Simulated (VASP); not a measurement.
# BiAs3P4 (P-43m) in VASP: a series of runs

The runs below take BiAs3P4 through single point, relaxation of cell and atoms, with PBEsol.

All numbers are computed with VASP 6.6.1; they aren't measurements. Logs are shortened: lines on timing, memory, paths and dates and some standing lists are left out, and cuts for length are marked.

## Step 1: The cell of the first run

The structure is cubic, space group P-43m (No. 215). The conventional cell has a = 6.195 Å, b = 6.195 Å, c = 6.195 Å, α = 90.00°, β = 90.00°, γ = 90.00°. Within 3.4 Å of Bi (site symmetry -43m) lie 4 P at 2.61 Å and 6 As at 3.10 Å. Within 3.5 Å of As (site symmetry -42m) lie 4 P at 2.66 Å and 2 Bi at 3.10 Å. P (site symmetry 3m) has 1 Bi at 2.61 Å and 3 As at 2.66 Å within 3.4 Å.

## Step 2: Single point, PBEsol

File INCAR:

```
SYSTEM = BiAs3P4
PREC     = Accurate       ! precision mode
ENCUT    = 520            ! plane-wave cutoff, eV
EDIFF    = 1E-6           ! SCF threshold, eV
ISMEAR   = -1             ! smearing method
SIGMA    = 0.03           ! smearing width, eV
LREAL    = .False.        ! projectors in reciprocal space
LASPH    = .True.         ! aspherical terms in the spheres
NELM     = 60             ! most SCF steps
ALGO     = Normal         ! electronic algorithm
ISIF     = 2              ! what is computed and relaxed
LWAVE    = .False.        ! write WAVECAR
LCHARG   = .True.         ! write CHGCAR
GGA      = PS             ! functional
LELF     = .True.         ! ELF
LVHAR    = .True.       
NBANDS   = 35             ! bands
```

File KPOINTS:

```
regular mesh
0
Gamma
  4 4 4
  0 0 0
```

File POSCAR:

```
BiAs3P4
1.0
    6.1945248410      0.0000000000      0.0000000000
    0.0000000000      6.1945248410      0.0000000000
    0.0000000000      0.0000000000      6.1945248410
Bi As P
1 3 4
Direct
    0.0000000000      0.0000000000      0.0000000000
    0.0000000000      0.5000000000      0.0000000000
    0.0000000000      0.0000000000      0.5000000000
    0.5000000000      0.0000000000      0.0000000000
    0.7570384544      0.2429615456      0.7570384544
    0.2429615456      0.7570384544      0.7570384544
    0.7570384544      0.7570384544      0.2429615456
    0.2429615456      0.2429615456      0.2429615456
```

Potentials or basis: VASP PAW PBE potentials, release 64 (Bi_d, As, P).

Command:

```console
> cat potpaw_PBE.64/Bi_d/POTCAR potpaw_PBE.64/As/POTCAR potpaw_PBE.64/P/POTCAR > POTCAR
> mpirun -np 1 vasp_std > vasp.out
```

OUTCAR:

```text
SYSTEM = BiAs3P4
   PREC = Accurate
   ENCUT = 520
   EDIFF = 1E-6
   ISMEAR = -1
   LREAL = .False.
   LASPH = .True.
   NELM = 60
   ISIF = 2
   GGA = PS

 ion  position               nearest neighbor table
   1  0.000  0.000  0.000-   5 2.61   6 2.61   7 2.61   8 2.61   3 3.10   4 3.10   2 3.10   3 3.10
                             2 3.10   4 3.10
   2  0.000  0.500  0.000-   5 2.66   6 2.66   7 2.66   8 2.66   1 3.10   1 3.10
   3  0.000  0.000  0.500-   5 2.66   6 2.66   7 2.66   8 2.66   1 3.10   1 3.10
   4  0.500  0.000  0.000-   5 2.66   6 2.66   7 2.66   8 2.66   1 3.10   1 3.10
   5  0.757  0.243  0.757-   1 2.61   3 2.66   2 2.66   4 2.66
   6  0.243  0.757  0.757-   1 2.61   3 2.66   2 2.66   4 2.66
   7  0.757  0.757  0.243-   1 2.61   3 2.66   2 2.66   4 2.66
   8  0.243  0.243  0.243-   1 2.61   3 2.66   2 2.66   4 2.66

  LATTYP: Found a simple cubic cell.
 ALAT       =     6.1945248410

  Lattice vectors:

 A1 = (   6.1945248410,   0.0000000000,   0.0000000000)
 A2 = (   0.0000000000,   6.1945248410,   0.0000000000)
 A3 = (   0.0000000000,   0.0000000000,   6.1945248410)

Analysis of symmetry for initial positions (statically):
=====================================================================
 Subroutine PRICEL returns:
 Original cell was already a primitive cell.

 Routine SETGRP: Setting up the symmetry group for a
 simple cubic supercell.

 Subroutine GETGRP returns: Found 24 space group operations
 (whereof 24 operations were pure point group operations)
 out of a pool of 48 trial point group operations.

The static configuration has the point symmetry T_d .

Analysis of symmetry for dynamics (positions and initial velocities):
=====================================================================
 Subroutine PRICEL returns:
 Original cell was already a primitive cell.

 Routine SETGRP: Setting up the symmetry group for a
 simple cubic supercell.

 Subroutine GETGRP returns: Found 24 space group operations
 (whereof 24 operations were pure point group operations)
 out of a pool of 48 trial point group operations.

The dynamic configuration has the point symmetry T_d .

 Subroutine INISYM returns: Found 24 space group operations
 (whereof 24 operations are pure point group operations),
 and found     1 'primitive' translations

[... 94 lines left out ...]
   NSW    =      0    number of steps for IOM
   IBRION =     -1    ionic relax: 0-MD 1-quasi-New 2-CG
   NFREE  =      0    steps in history (QN), initial steepest desc. (CG)
   ISIF   =      2    stress and relaxation
   ISYM   =      2    0-nonsym 1-usesym 2-fastsym
   POTIM  = 0.5000    time-step for ionic-motion
   TEBEG  =    0.0;   TEEND  =   0.0 temperature during run
   PSTRESS=    0.0 pullay stress
   NELECT =      50.0000    total number of electrons
   NUPDOWN=      -1.0000    fix difference up-down
   EMIN   =  10.00;   EMAX   =-10.00  energy-range for DOS
   EFERMI =   0.00;   METHOD = LEGACY
   ISMEAR =    -1;   SIGMA  =   0.03  broadening in eV -4-tet -1-fermi 0-gaus
   EFERMI_NEDOS =   21; number of points for ismear=-14 and -15
   IALGO  =     38    algorithm
   IMIX   =      4    mixing-type and parameters
     AMIX     =   0.40;   BMIX     =  1.00
     AMIX_MAG =   1.60;   BMIX_MAG =  1.00
  volume/ion in A,a.u.               =      29.71       200.51
  Fermi-wavevector in a.u.,A,eV,Ry     =   0.973622  1.839878 12.897491  0.947939
  Thomas-Fermi vector in A             =   2.104016
   LORBIT       =      0    0 simple, 1 ext, 2 COOP (PROOUT), +10 PAW based schemes
   GGA     = PS    functional components
   LHFCALC =     F    Hartree Fock is set to
   AEXX    =    0.0000 exact exchange contribution
   IVDW    =     0    specifies the selected vdW correction
   LEPSILON=     F    determine dielectric tensor
   LRPA    =     F    only Hartree local field effects (RPA)
 non-spin polarized calculation
  energy-cutoff  :      520.00
  volume of cell :      237.70
 maximum number of plane-waves:      6432
 NGX is ok and might be reduce to    48

 number of electron      49.9999982 magnetization

 Free energy of the ion-electron system (eV)
  ---------------------------------------------------
  ext. energy  EPLUGINS =         0.00000000
  ---------------------------------------------------
  free energy    TOTEN  =       -36.86652275 eV

  energy without entropy =      -36.84402914  energy(sigma->0) =      -36.85527595

 E-fermi :   3.1127     XC(G=0):  -8.3820

 val. band max:        3.0919059816   @ k =   0.2500   0.2500   0.0000
 cond. band min:       3.1230057740   @ k =   0.2500   0.0000   0.0000
 fundamental gap:      0.0310997924
 Fermi energy:         3.1126962018

 k-point     1 :       0.0000    0.0000    0.0000
  band No.  band energies     occupation
      1     -20.1223      2.00000
      2     -20.1223      2.00000
      3     -20.1223      2.00000
      4     -20.0991      2.00000
      5     -20.0991      2.00000
      6     -11.4060      2.00000
[... 369 lines left out ...]
     34       5.7121      0.00000
     35       7.0467      0.00000

------------------------ aborting loop because EDIFF is reached ----------------------------------------

  FORCE on cell =-STRESS in cart. coord.  units (eV):
  Direction    XX          YY          ZZ          XY          YZ          ZX
  --------------------------------------------------------------------------------------
  -------------------------------------------------------------------------------------
  Total        0.0974285      0.0974285      0.0974285      0.0000000      0.0000000      0.0000000
  in kB        0.6567083      0.6567083      0.6567083      0.0000000      0.0000000      0.0000000
  external PRESSURE =       0.6567083 kB  Pullay stress =       0.0000000 kB

 VOLUME and BASIS-vectors are now :
 -----------------------------------------------------------------------------
  energy-cutoff  :      520.00
  volume of cell :      237.70
      direct lattice vectors                 reciprocal lattice vectors
     6.194524841  0.000000000  0.000000000     0.161432882  0.000000000  0.000000000
     0.000000000  6.194524841  0.000000000     0.000000000  0.161432882  0.000000000
     0.000000000  0.000000000  6.194524841     0.000000000  0.000000000  0.161432882

 POSITION                                       TOTAL-FORCE (eV/Angst)
 -----------------------------------------------------------------------------------
      0.00000      0.00000      0.00000        -0.000000      0.000000     -0.000000
      0.00000      3.09726      0.00000        -0.000000     -0.000000     -0.000000
      0.00000      0.00000      3.09726        -0.000000     -0.000000     -0.000000
      3.09726      0.00000      0.00000        -0.000000      0.000000     -0.000000
      4.68949      1.50503      4.68949        -0.001841      0.001841     -0.001841
      1.50503      4.68949      4.68949         0.001841     -0.001841     -0.001841
      4.68949      4.68949      1.50503        -0.001841     -0.001841      0.001841
      1.50503      1.50503      1.50503         0.001841      0.001841      0.001841
 -----------------------------------------------------------------------------------
    total drift:                               -0.000000     -0.000000     -0.000000

  FREE ENERGIE OF THE ION-ELECTRON SYSTEM (eV)
  ---------------------------------------------------
  free  energy   TOTEN  =       -36.8665227526 eV

  energy  without entropy=      -36.8440291390  energy(sigma->0) =      -36.85527595
```

stdout:

```text
POSCAR found type information on POSCAR BiAsP
 POSCAR found :  3 types and       8 ions
 scaLAPACK will be used
 -----------------------------------------------------------------------------
|                                                                             |
|                                                                             |
|     You enforced a specific xc type in the INCAR file but a different       |
|     I HOPE YOU KNOW WHAT YOU ARE DOING!                                     |
|                                                                             |
 -----------------------------------------------------------------------------

 LDA part: xc-table for (Slater+PW92), standard interpolation
 POSCAR, INCAR and KPOINTS ok, starting setup
 FFT: planning ... GRIDC
 FFT: planning ... GRID_SOFT
 FFT: planning ... GRID
 WAVECAR not read
 entering main loop
```

It took 2.5 min on 1 thread of Intel Xeon 8481C, shared host; peak memory 0.35 GiB.

What came out:

```yaml
Free_energy: -36.8665 eV
Pressure: 0.1 GPa
Largest_force: 0.003 eV/Å
Band_gap_on_the_k_mesh: zero (bands 25 and 26 overlap by 0.99 eV)
```

Forces in eV/Å, atoms in the order of the input:
```
Bi   0.000  0.000  0.000
As   0.000  0.000  0.000
As   0.000  0.000  0.000
As   0.000  0.000  0.000
P   -0.002  0.002 -0.002
P    0.002 -0.002 -0.002
P   -0.002 -0.002  0.002
P    0.002  0.002  0.002
```

Caveat: the PAW data sets were made with another functional, which shifts forces and pressure a little; spin-orbit coupling is left out, which moves the levels of the heavy elements.

## Step 3: Relaxation of cell and atoms, PBEsol

This run uses another cell than the first one, of 27.37 Å³/atom.

File INCAR:

```
SYSTEM = BiAs3P4
PREC = Accurate
ENCUT = 600
EDIFF = 1E-7
ISMEAR = -1
SIGMA = 0.03
LREAL = .False.
LASPH = .True.
NELM = 60
ALGO = Normal
ISIF = 3
LWAVE = .False.
LCHARG = .False.
GGA = PS
IBRION = 2
NSW = 100
EDIFFG = -0.01
```

KPOINTS is that of step 2.

File POSCAR:

```
BiAs3P4
1.0
    6.0274040000      0.0000000000      0.0000000000
    0.0000000000      6.0274040000      0.0000000000
    0.0000000000      0.0000000000      6.0274040000
Bi As P
1 3 4
Direct
    0.0000000000      0.0000000000      0.0000000000
    0.0000000000      0.5000000000      0.0000000000
    0.0000000000      0.0000000000      0.5000000000
    0.5000000000      0.0000000000      0.0000000000
    0.7629189000      0.2370811000      0.7629189000
    0.2370811000      0.7629189000      0.7629189000
    0.7629189000      0.7629189000      0.2370811000
    0.2370811000      0.2370811000      0.2370811000
```

Potentials or basis: VASP PAW PBE potentials, release 64 (Bi_d, As, P).

Command:

```console
> cat potpaw_PBE.64/Bi_d/POTCAR potpaw_PBE.64/As/POTCAR potpaw_PBE.64/P/POTCAR > POTCAR
> mpirun -np 1 vasp_std > vasp.out
```

Wall time 12 min (1 thread of Intel Xeon 8481C, shared host); peak memory 0.38 GiB.

It converged, with:

* Free energy: -36.8659 eV
* Relaxed volume: 29.79 Å³/atom
* Relaxed cell: a = 6.200 Å, b = 6.200 Å, c = 6.200 Å, α = 90.00°, β = 90.00°, γ = 90.00°
* Space group after relaxing (to 0.1 Å): P-43m (No. 215)
* Energy gained by relaxing: 68.2 meV/atom
* Ionic steps: 10
* Pressure after relaxing: 0.0 GPa
* Band gap on the k mesh: zero (bands 25 and 26 overlap by 0.98 eV)

The path:
```
step  energy change (eV)  largest force (eV/Å)  pressure (GPa)  volume (Å³)
   1              0.0000                1.4558            6.68       218.97
   2             -0.3188                0.6088           -3.34       257.16
   3             -0.5430                0.0433           -0.17       241.02
   4             -0.5431                0.0672           -0.05       240.57
   5             -0.5439                0.0574           -0.04       240.16
   6             -0.5455                0.0290            0.02       238.93
   7             -0.5446                0.0207            0.13       236.50
   8             -0.5457                0.0113            0.05       238.10
   9             -0.5456                0.0215           -0.10       238.64
  10             -0.5458                0.0000            0.00       238.29
```

Final structure:
```cif
data_structure
_symmetry_space_group_name_H-M 'P 1'
_symmetry_Int_Tables_number 1
_cell_length_a 6.1997
_cell_length_b 6.1997
_cell_length_c 6.1997
_cell_angle_alpha 90.000
_cell_angle_beta 90.000
_cell_angle_gamma 90.000
_cell_volume 238.29
loop_
_atom_site_label
_atom_site_type_symbol
_atom_site_fract_x
_atom_site_fract_y
_atom_site_fract_z
_atom_site_occupancy
Bi1 Bi 0.00000 0.00000 0.00000 1
As1 As 0.00000 0.50000 0.00000 1
As2 As 0.00000 0.00000 0.50000 1
As3 As 0.50000 0.00000 0.00000 1
P1 P 0.75725 0.24275 0.75725 1
P2 P 0.24275 0.75725 0.75725 1
P3 P 0.75725 0.75725 0.24275 1
P4 P 0.24275 0.24275 0.24275 1
```

Levels at points of the mesh, in eV from the Fermi level:
| k point | band 21 | band 22 | band 23 | band 24 | band 25 | band 26 | band 27 | band 28 | band 29 | band 30 |
| --- | --- | --- | --- | --- | --- | --- | --- | --- | --- | --- |
| (0.00, 0.00, 0.00) | -1.65 | -1.65 | -0.60 | -0.60 | -0.60 | -0.31 | -0.31 | 0.11 | 1.96 | 1.96 |
| (0.50, 0.00, 0.00) | -2.11 | -2.11 | -0.69 | -0.45 | 0.67 | 0.88 | 0.89 | 0.89 | 1.28 | 2.01 |
| (0.50, 0.50, 0.00) | -2.63 | -1.59 | -1.59 | -1.52 | 0.59 | 0.63 | 1.60 | 1.60 | 1.74 | 1.96 |
| (0.50, 0.50, 0.50) | -2.99 | -2.24 | -2.24 | -2.24 | -1.37 | 1.35 | 1.35 | 1.35 | 1.94 | 1.94 |

Caveat: the PAW data sets were made with another functional, which shifts forces and pressure a little; spin-orbit coupling is left out, which moves the levels of the heavy elements.

The gap in the log of VASP goes by the Fermi energy; the results here count the filled bands.